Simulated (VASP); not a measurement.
# AlN in VASP: single point with PBE+D3(BJ)

Aim: the single point of AlN with PBE+D3(BJ).

All numbers are computed with VASP 6.6.1; they aren't measurements. Logs are shortened: lines on timing, memory, paths and dates and some standing lists are left out, and cuts for length are marked.

## 1. The cell of the first run

The cell holds a slab with vacuum, 4 atoms: a = 3.121 Å, b = 3.121 Å, c = 17.500 Å, α = 90.00°, β = 90.00°, γ = 120.00°.

## 2. Single point, PBE+D3(BJ) (layers slid over each other)

The input, INCAR:

```
PREC     = Accurate       # precision mode
ENCUT    = 520            # plane-wave cutoff, eV
EDIFF    = 1E-6           # SCF threshold, eV
ISMEAR   = 0              # smearing method
SIGMA    = 0.05           # smearing width, eV
LREAL    = F              # projectors in reciprocal space
LASPH    = T              # aspherical terms in the spheres
NELM     = 120            # most SCF steps
ALGO     = Normal         # electronic algorithm
ISIF     = 2              # what is computed and relaxed
LWAVE    = F              # write WAVECAR
LCHARG   = F              # write CHGCAR
LDIPOL   = T            
IDIPOL   = 3            
DIPOL    = 0.5 0.5 0.374
GGA      = PE             # functional
IVDW     = 12             # dispersion correction
NBANDS   = 16             # bands
GGA_COMPAT= F            
NELMDL   = -8
```

The input, KPOINTS:

```
regular mesh
0
Gamma
  9 9 1
```

The input, POSCAR:

```
AlN
1.0
    3.1214342925      0.0000000000      0.0000000000
   -1.5607171463      2.7032413935      0.0000000000
    0.0000000000      0.0000000000     17.5000000000
Al N
2 2
Direct
    0.3333333333      0.6666666667      0.2571428571
    0.3333333333      0.8333333333      0.4914285714
    0.6666666667      0.3333333333      0.2571428571
    0.6666666667      0.5000000000      0.4914285714
```

Potentials or basis: VASP PAW PBE potentials, release 64 (Al, N).

Command:

```console
$ cat potpaw_PBE.64/Al/POTCAR potpaw_PBE.64/N/POTCAR > POTCAR
$ mpirun -np 1 vasp_std > vasp.out
```

OUTCAR:

```text
PREC = Accurate
   ENCUT = 520
   EDIFF = 1E-6
   ISMEAR = 0
   LREAL = F
   LASPH = T
   NELM = 120
   ISIF = 2
   GGA = PE
   IVDW = 12
   NELMDL = -8
 IVDW          = 12

 ion  position               nearest neighbor table
   1  0.333  0.667  0.257-   3 1.80   3 1.80   3 1.80
   2  0.333  0.833  0.491-   4 1.80   4 1.80   4 1.80
   3  0.667  0.333  0.257-   1 1.80   1 1.80   1 1.80
   4  0.667  0.500  0.491-   2 1.80   2 1.80   2 1.80

  LATTYP: Found a hexagonal cell.
 ALAT       =     3.1214342925
 C/A-ratio  =     5.6063970470

  Lattice vectors:

 A1 = (   3.1214342925,   0.0000000000,   0.0000000000)
 A2 = (  -1.5607171463,   2.7032413935,   0.0000000000)
 A3 = (   0.0000000000,   0.0000000000,  17.5000000000)

Analysis of symmetry for initial positions (statically):
=====================================================================
 Subroutine PRICEL returns:
 Original cell was already a primitive cell.

 Routine SETGRP: Setting up the symmetry group for a
 hexagonal supercell.

 Subroutine GETGRP returns: Found  2 space group operations
 (whereof  1 operations were pure point group operations)
 out of a pool of 24 trial point group operations.

The static configuration has the point symmetry C_1 .
 The point group associated with its full space group is C_2 .

Analysis of symmetry for dynamics (positions and initial velocities):
=====================================================================
 Subroutine PRICEL returns:
 Original cell was already a primitive cell.

 Routine SETGRP: Setting up the symmetry group for a
 hexagonal supercell.

 Subroutine GETGRP returns: Found  2 space group operations
 (whereof  1 operations were pure point group operations)
 out of a pool of 24 trial point group operations.

The dynamic configuration has the point symmetry C_1 .
 The point group associated with its full space group is C_2 .

 Subroutine INISYM returns: Found  2 space group operations
 (whereof  1 operations are pure point group operations),
 and found     1 'primitive' translations

----------------------------------------------------------------------------------------

                                     Primitive cell

  volume of cell :     147.6648

  direct lattice vectors                    reciprocal lattice vectors
     3.121434293  0.000000000  0.000000000     0.320365546  0.184963134  0.000000000
    -1.560717146  2.703241393  0.000000000     0.000000000  0.369926268  0.000000000
     0.000000000  0.000000000 17.500000000     0.000000000  0.000000000  0.057142857

  length of vectors
     3.121434293  3.121434292 17.500000000     0.369926268  0.369926268  0.057142857

  position of ions in fractional coordinates (direct lattice)
     0.333333333  0.666666667  0.257142857
     0.333333333  0.833333333  0.491428571
     0.666666667  0.333333333  0.257142857
     0.666666667  0.500000000  0.491428571

  ion indices of the primitive-cell ions
   primitive index   ion index
                 1           1
                 2           2
                 3           3
                 4           4

----------------------------------------------------------------------------------------

 KPOINTS: regular mesh

Automatic generation of k-mesh.
 Grid dimensions read from file:
 generate k-points for:    9    9    1

 Generating k-lattice:

  Cartesian coordinates                     Fractional coordinates (reciprocal lattice)
     0.035596172  0.020551459  0.000000000     0.111111111  0.000000000  0.000000000
     0.000000000  0.041102919  0.000000000     0.000000000  0.111111111  0.000000000
     0.000000000  0.000000000  0.057142857     0.000000000  0.000000000  1.000000000

  Length of vectors
     0.041102919  0.041102919  0.057142857

  Shift w.r.t. Gamma in fractional coordinates (k-lattice)
     0.000000000  0.000000000  0.000000000

 Subroutine IBZKPT returns following result:
 ===========================================

 Found     25 irreducible k-points:

 Following reciprocal coordinates:
            Coordinates               Weight
  0.000000  0.000000  0.000000      1.000000
  0.111111  0.000000  0.000000      2.000000
  0.000000  0.111111  0.000000      4.000000
  0.222222  0.000000  0.000000      2.000000
  0.000000  0.222222  0.000000      4.000000
  0.333333  0.000000  0.000000      2.000000
[... 16 lines left out ...]
 -0.222222 -0.444444  0.000000      4.000000
  0.444444  0.333333  0.000000      4.000000
   k-points           NKPTS =     25   k-points in BZ     NKDIM =     25   number of bands    NBANDS=     16
   number of dos      NEDOS =    301   number of ions     NIONS =      4
   total plane-waves  NPLWV =  80640
   dimension x,y,z NGX =    24 NGY =   24 NGZ =  140
   dimension x,y,z NGXF=    48 NGYF=   48 NGZF=  280
   ions per type =               2   2
   NGX,Y,Z   is equivalent  to a cutoff of  12.78, 12.78, 13.30 a.u.
   NGXF,Y,Z  is equivalent  to a cutoff of  25.56, 25.56, 26.60 a.u.
 SYSTEM =  unknown system
   PREC   = accura    normal or accurate (medium, high low for compatibility)
   ISTART =      0    job   : 0-new  1-cont  2-samecut
   ICHARG =      2    charge: 1-file 2-atom 10-const
   ISPIN  =      1    spin polarized calculation?
   LNONCOLLINEAR =      F non collinear calculations
   LSORBIT =      F    spin-orbit coupling
   LASPH  =      T    aspherical Exc in radial PAW
   ENCUT  =  520.0 eV  38.22 Ry    6.18 a.u.   5.80  5.80 32.54*2*pi/ulx,y,z
   NELM   =    120;   NELMIN=  2; NELMDL= -8     # of ELM steps
   EDIFF  = 0.1E-05   stopping-criterion for ELM
   LREAL  =      F    real-space projection
   EDIFFG = 0.1E-04   stopping-criterion for IOM
   NSW    =      0    number of steps for IOM
   IBRION =     -1    ionic relax: 0-MD 1-quasi-New 2-CG
   NFREE  =      0    steps in history (QN), initial steepest desc. (CG)
   ISIF   =      2    stress and relaxation
   ISYM   =      2    0-nonsym 1-usesym 2-fastsym
   POTIM  = 0.5000    time-step for ionic-motion
   TEBEG  =    0.0;   TEEND  =   0.0 temperature during run
   PSTRESS=    0.0 pullay stress
   NELECT =      16.0000    total number of electrons
   NUPDOWN=      -1.0000    fix difference up-down
   EMIN   =  10.00;   EMAX   =-10.00  energy-range for DOS
   EFERMI =   0.00;   METHOD = LEGACY
   ISMEAR =     0;   SIGMA  =   0.05  broadening in eV -4-tet -1-fermi 0-gaus
   EFERMI_NEDOS =   21; number of points for ismear=-14 and -15
   IALGO  =     38    algorithm
   IMIX   =      4    mixing-type and parameters
     AMIX     =   0.40;   BMIX     =  1.00
     AMIX_MAG =   1.60;   BMIX_MAG =  1.00
  volume/ion in A,a.u.               =      36.92       249.12
  Fermi-wavevector in a.u.,A,eV,Ry     =   0.780469  1.474873  8.287748  0.609132
  Thomas-Fermi vector in A             =   1.883787
   LORBIT       =      0    0 simple, 1 ext, 2 COOP (PROOUT), +10 PAW based schemes
   GGA     = PE    functional components
   LHFCALC =     F    Hartree Fock is set to
   AEXX    =    0.0000 exact exchange contribution
   IVDW    =    12    specifies the selected vdW correction
   LEPSILON=     F    determine dielectric tensor
   LRPA    =     F    only Hartree local field effects (RPA)
 non-spin polarized calculation
 Gauss-broadening in eV      SIGMA  =   0.05
  energy-cutoff  :      520.00
  volume of cell :      147.66
 maximum number of plane-waves:      4006
   NGX = 11   NGY = 11   NGZ = 65

 dipolmoment           0.000000      0.000000      0.000122 electrons x Angstroem

 number of electron      15.9999998 magnetization

 dipolmoment           0.000000      0.000000     -0.000002 electrons x Angstroem

 Free energy of the ion-electron system (eV)
  ---------------------------------------------------
  ext. energy  EPLUGINS =         0.00000000
  ---------------------------------------------------
  free energy    TOTEN  =       -27.73404022 eV

  energy without entropy =      -27.73404022  energy(sigma->0) =      -27.73404022

 E-fermi :  -1.7655     XC(G=0):  -4.3078

 val. band max:       -1.9878754400   @ k =   0.3333   0.3333   0.0000
 cond. band min:       0.4127509712   @ k =   0.0000   0.0000   0.0000
 fundamental gap:      2.4006264112
 Fermi energy:        -1.7655332924

 k-point     1 :       0.0000    0.0000    0.0000
  band No.  band energies     occupation
      1     -15.8228      2.00000
      2     -15.7771      2.00000
      3      -4.7255      2.00000
      4      -4.0326      2.00000
      5      -2.8175      2.00000
      6      -2.8151      2.00000
[... 8 lines left out ...]
     15       6.0790      0.00000
     16       8.1205      0.00000

 k-point     2 :       0.1111    0.0000    0.0000
  band No.  band energies     occupation
      1     -15.6900      2.00000
      2     -15.6459      2.00000
      3      -4.5506      2.00000
      4      -3.8835      2.00000
      5      -3.4763      2.00000
      6      -3.4204      2.00000
[... 8 lines left out ...]
     15       6.2267      0.00000
     16       8.2247      0.00000

 k-point     3 :       0.0000    0.1111    0.0000
  band No.  band energies     occupation
      1     -15.6900      2.00000
      2     -15.6459      2.00000
      3      -4.5505      2.00000
      4      -3.8840      2.00000
      5      -3.4735      2.00000
      6      -3.4217      2.00000
[... 8 lines left out ...]
     15       6.2263      0.00000
     16       8.2235      0.00000

 k-point     4 :       0.2222    0.0000    0.0000
  band No.  band energies     occupation
      1     -15.3251      2.00000
      2     -15.2857      2.00000
      3      -4.8108      2.00000
      4      -4.7278      2.00000
      5      -4.0238      2.00000
      6      -3.4216      2.00000
[... 8 lines left out ...]
     15       6.5405      0.00000
     16       7.4945      0.00000

 k-point     5 :       0.0000    0.2222    0.0000
  band No.  band energies     occupation
      1     -15.3250      2.00000
      2     -15.2859      2.00000
      3      -4.8067      2.00000
      4      -4.7311      2.00000
      5      -4.0228      2.00000
      6      -3.4222      2.00000
[... 8 lines left out ...]
     15       6.5600      0.00000
     16       7.4682      0.00000

 k-point     6 :       0.3333    0.0000    0.0000
  band No.  band energies     occupation
      1     -14.8437      2.00000
      2     -14.8118      2.00000
      3      -6.0796      2.00000
      4      -5.9920      2.00000
      5      -3.3871      2.00000
      6      -3.3778      2.00000
[... 8 lines left out ...]
     15       6.2568      0.00000
     16       7.5791      0.00000
[... 267 lines left out ...]
 k-point    21 :      -0.2222    0.4444    0.0000
  band No.  band energies     occupation
      1     -14.6150      2.00000
      2     -14.5883      2.00000
      3      -6.1084      2.00000
      4      -6.0310      2.00000
      5      -4.3311      2.00000
      6      -4.2880      2.00000
[... 8 lines left out ...]
     15       6.9055      0.00000
     16       7.1435      0.00000

 k-point    22 :       0.3333    0.2222    0.0000
  band No.  band energies     occupation
      1     -14.3240      2.00000
      2     -14.3022      2.00000
      3      -6.4365      2.00000
      4      -6.3498      2.00000
      5      -4.8966      2.00000
      6      -4.8475      2.00000
[... 8 lines left out ...]
     15       7.1476      0.00000
     16       7.9570      0.00000

 k-point    23 :      -0.2222   -0.4444    0.0000
  band No.  band energies     occupation
      1     -14.3233      2.00000
      2     -14.3031      2.00000
      3      -6.4307      2.00000
      4      -6.3537      2.00000
      5      -4.8998      2.00000
      6      -4.8456      2.00000
[... 8 lines left out ...]
     15       7.1987      0.00000
     16       7.9163      0.00000

 k-point    24 :       0.4444    0.3333    0.0000
  band No.  band energies     occupation
      1     -14.3235      2.00000
      2     -14.3028      2.00000
      3      -6.4314      2.00000
      4      -6.3539      2.00000
      5      -4.8975      2.00000
      6      -4.8472      2.00000
[... 8 lines left out ...]
     15       7.1653      0.00000
     16       7.9551      0.00000

 [... further k-points ...]

------------------------ aborting loop because EDIFF is reached ----------------------------------------

 vacuum level on the upper side and lower side of the slab       (xc-potential included)        -0.146        -0.149

 Edisp (eV)   -0.48512

 E8    (eV) :    -0.1935

  FORCE on cell =-STRESS in cart. coord.  units (eV):
  Direction    XX          YY          ZZ          XY          YZ          ZX
  --------------------------------------------------------------------------------------
  -------------------------------------------------------------------------------------
  Total      -0.18926    -0.17068    -0.24218    -0.01610     0.11384    -0.06572
  in kB      -2.05353    -1.85187    -2.62764    -0.17464     1.23513    -0.71310
  external pressure =       -2.18 kB  Pullay stress =        0.00 kB

 VOLUME and BASIS-vectors are now :
 -----------------------------------------------------------------------------
  energy-cutoff  :      520.00
  volume of cell :      147.66
      direct lattice vectors                 reciprocal lattice vectors
     3.121434293  0.000000000  0.000000000     0.320365546  0.184963134  0.000000000
    -1.560717146  2.703241393  0.000000000     0.000000000  0.369926268  0.000000000
     0.000000000  0.000000000 17.500000000     0.000000000  0.000000000  0.057142857

 POSITION                                       TOTAL-FORCE (eV/Angst)
 -----------------------------------------------------------------------------------
     -0.00000      1.80216      4.50000         0.008437     -0.007233      0.067636
     -0.26012      2.25270      8.60000        -0.002045      0.010923     -0.067636
      1.56072      0.90108      4.50000         0.007572     -0.020495     -0.016361
      1.30060      1.35162      8.60000        -0.013963      0.016805      0.016361
 -----------------------------------------------------------------------------------
    total drift:                                0.000022      0.000014     -0.000051

  FREE ENERGIE OF THE ION-ELECTRON SYSTEM (eV)
  ---------------------------------------------------
  free  energy   TOTEN  =       -28.2191555002 eV

  energy  without entropy=      -28.2191555002  energy(sigma->0) =      -28.21915550

 vacuum level on the upper side and lower side of the slab         3.104         3.102
```

It used 110 s of CPU time on 1 thread of Intel Xeon 8481C, on a shared host.

Results:

* Free energy: -28.2192 eV
* Largest force: 0.069 eV/Å
* Band gap on the k mesh: 2.40 eV (least direct gap 3.22 eV)
* Dispersion energy per atom: -0.121 eV

Forces in eV/Å, atoms in the order of the input:
```
Al   0.008 -0.007  0.068
Al  -0.002  0.011 -0.068
N    0.008 -0.020 -0.016
N   -0.014  0.017  0.016
```

Caveat: the cell differs from its parent crystal (layers slid over each other).
